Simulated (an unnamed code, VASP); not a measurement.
## One calculation of Al3Ga2P5, two programs

```
Al Ga P
1.0
    -1.94707    1.94707   13.76613
     1.94707   -1.94707   13.76613
     1.94707    1.94707  -13.76613
Al Ga P
3 2 5
Cartesian
  0.0000 0.0000 24.7787
  0.0000 0.0000 13.7661
  0.0000 0.0000 2.7535
  0.0000 0.0000 19.2730
  0.0000 0.0000 8.2593
  1.9471 0.0000 12.3890
  1.9471 0.0000 1.3771
  0.0000 1.9471 4.1244
  1.9471 0.0000 6.8831
  0.0000 1.9471 9.6417
```

Alike in both runs: task single point; functional PBE; k mesh 6 × 6 × 6; occupations gaussian, width 0.1 eV; no spin polarisation.

```csv
,VASP,unnamed code
version,VASP 6.6.1,unnamed code
potentials or method,"VASP PAW PBE potentials, release 64 (Al, Ga_d, P)","scalar-relativistic, plane waves, PAW"
plane-wave cutoff (eV),520,420
valence electrons in the cell,60,60
```

|  | VASP | unnamed code | unnamed code less VASP |
| --- | --- | --- | --- |
| gap on the k mesh at the Fermi level (eV) | 1.60 | 1.60 | +0.001 |
| least direct gap on the mesh (eV) | 1.63 | 1.63 | +0.002 |
| pressure (GPa) | 0.0 | 0.0 | +0.06 |
| traceless stress, the component that is largest in VASP (GPa) | -0.09 | -0.09 | 0.000 |

Run times:

|  | VASP | unnamed code |
| --- | --- | --- |
| wall time | not given | 5.6 s |
| run on | 1 core | 4 threads |
| processor | Intel Xeon Platinum 8488C (Sapphire Rapids) | Intel Xeon Platinum 8375C (Ice Lake) |
| launch command | `mpirun -np 1 vasp_std > vasp.out` | `dft run input.yaml --threads 4 --pin off --max-ram 8192MiB --backend cpu --events-out ev --progress --plain --runs-dir out` |

Each time is that of a single run on a host shared with other jobs, which can slow it. A time includes anything else that the run computed. The unnamed code was a development build.
